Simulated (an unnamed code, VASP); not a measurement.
# Two plane-wave programs on Ca

```
Ca
1.0
    -3.61041    3.61041    5.07792
     3.61041   -3.61041    5.07792
     3.61041    3.61041   -5.07792
Ca
6
Cartesian
  0.0000 0.0000 0.0000
  0.0000 3.6104 2.5390
  3.6104 1.8052 1.2695
  1.8052 3.6104 -1.2695
  1.8052 0.0000 3.8084
  0.0000 1.8052 6.3474
```

Alike in both runs: task single point; functional PBE; k mesh 8 × 8 × 8; occupations gaussian, width 0.1 eV; no spin polarisation.

|  | VASP | unnamed code |
| --- | --- | --- |
| version | VASP 6.6.1 | unnamed code |
| potentials or method | VASP PAW PBE potentials, release 64 (Ca_sv) | scalar-relativistic, plane waves, PAW |
| plane-wave cutoff (eV) | 520 | 420 |
| valence electrons in the cell | 60 | 60 |

```tsv
	VASP	unnamed code	unnamed code less VASP
gap on the k mesh at the Fermi level (eV)	none	none	-
pressure (GPa)	0.0	0.0	-0.01
```

A gap of «none» marks a metal or a gap that the smearing closes.

Time and hardware:

|  | VASP | unnamed code |
| --- | --- | --- |
| wall time | not given | 198 s |
| run on | 1 core | 1 thread |
| processor | Intel Xeon Platinum 8488C (Sapphire Rapids) | Arm Neoverse V1 |
| launch command | `mpirun -np 1 vasp_std > vasp.out` | `dft run input.yaml --threads 1 --pin off --max-ram 2560MiB --backend cpu --events-out ev --progress --plain --runs-dir out` |

Each time is that of a single run on a shared host, so it is rough. A run may also have computed things that aren't shown. The unnamed code was a development build. These times show the scale of the cost.
